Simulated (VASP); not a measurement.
Write the native input for VASP 6.6.1 that does the following.

- Task: single point
- Functional: PBE
- Potentials or basis: VASP PAW PBE potentials, release 64 (C, H)
- Cutoff: 520 eV
- k mesh: 15 × 15 × 1
- Occupations: gaussian, width 0.05 eV
- Spin: no spin polarisation
- Dipole correction: yes
- Further INCAR settings: ALGO = Normal; EDIFF = 1e-06; NBANDS = 22; NELMDL = -8

The structure of HC6 lies in POSCAR:

```
HC6
1.0
    2.5255210061      0.0000000289      0.0000000000
   -1.2627605281      2.1871653346      0.0000000000
    0.0000000000      0.0000000000     23.6671289997
C H
6 1
Direct
    1.0000000000      0.0000000000      0.3014718089
    0.6666666667      0.3333333333      0.3220138999
    0.6666666667      0.3333333333      0.3878877035
    0.3333333333      0.6666666667      0.4092408439
    0.3333333333      0.6666666667      0.4762233745
    0.0000000000      0.0000000000      0.4959122510
    1.0000000000      0.0000000000      0.2545961348
```

The input as run:

INCAR

```
PREC = Accurate ; ENCUT = 520
EDIFF = 1E-6 ; ISMEAR = 0
SIGMA = 0.05 ; LREAL = False
LASPH = True ; NELM = 120
ALGO = Normal ; ISIF = 2
LWAVE = False ; LCHARG = False
LDIPOL = True ; IDIPOL = 3
DIPOL = 0.5 0.5 0.378 ; GGA = PE
NBANDS = 22 ; GGA_COMPAT = False
NELMDL = -8
```

KPOINTS

```
Automatic mesh
0
Gamma
  15 15 1
```

Potentials or basis: VASP PAW PBE potentials, release 64 (C, H).

Launch:

```console
$ cat potpaw_PBE.64/C/POTCAR potpaw_PBE.64/H/POTCAR > POTCAR
$ mpirun -np 1 vasp_std > vasp.out
```

Results of the run:

```
Largest force          : 3.482 eV/Å
Band gap on the k mesh : zero (an odd number of electrons rules out a gap without spin polarisation)
```

Caveat: an odd number of electrons without spin polarisation forces a metal; a magnetic or distorted state may lie lower.

Wall time 3.3 min on 1 thread of Intel Xeon 8481C, on a shared host, peak memory 0.27 GiB.
